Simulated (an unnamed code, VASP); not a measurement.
# Two plane-wave programs on Si2SnSe6

```
CELL_PARAMETERS angstrom
0.00000 4.54428 4.54428
4.54428 0.00000 4.54428
4.54428 4.54428 0.00000
ATOMIC_POSITIONS crystal
Si 0.75000 0.75000 0.75000
Si 0.25000 0.25000 0.25000
Sn 0.00000 0.00000 0.00000
Se 0.50000 0.00000 0.00000
Se 0.00000 0.50000 0.50000
Se 0.00000 0.50000 0.00000
Se 0.50000 0.00000 0.50000
Se 0.00000 0.00000 0.50000
Se 0.50000 0.50000 0.00000
```

Change from the starting cell: ordered vacancies on the A sites of perovskite (Fm-3m, No. 225).

Alike in both runs: task relaxation of cell and atoms; functional PBE; k mesh 4 × 4 × 4; occupations gaussian, width 0.1 eV; no spin polarisation.

|  | VASP | unnamed code |
| --- | --- | --- |
| version | VASP 6.6.1 | unnamed code |
| potentials or method | VASP PAW PBE potentials, release 64 (Si, Sn_d, Se), cutoff 600 eV | scalar-relativistic, plane waves, PAW |
| valence electrons in the cell | 58 | 118 |

```csv
,VASP,unnamed code,unnamed code less VASP
"gap on the k mesh at the Fermi level, each at its own relaxed structure (eV)",none,none,-
relaxed volume (Å³/atom),25.86,25.83,-0.027
relaxed cell length with the largest relative difference (Å),6.904,6.902,-0.0024
```

A gap of «none» marks a metal or a gap that the smearing closes. VASP's potentials hold 58 valence electrons a cell and the unnamed code's 118, so a difference there can come from the potentials and not from the codes.

Noted on VASP's run: the volume moved by over 15 %.

How long it took:

- unnamed code: 42 s of wall time on 1 thread of an Arm Neoverse V2, started by `dft run input.yaml --threads 1 --pin off --max-ram 2048MiB --backend cpu --events-out ev --progress --plain --runs-dir out`.

Each run was timed once on a shared host, so it is rough. The unnamed code's time covers its whole relaxation, of 5 steps. The unnamed code was a development build.
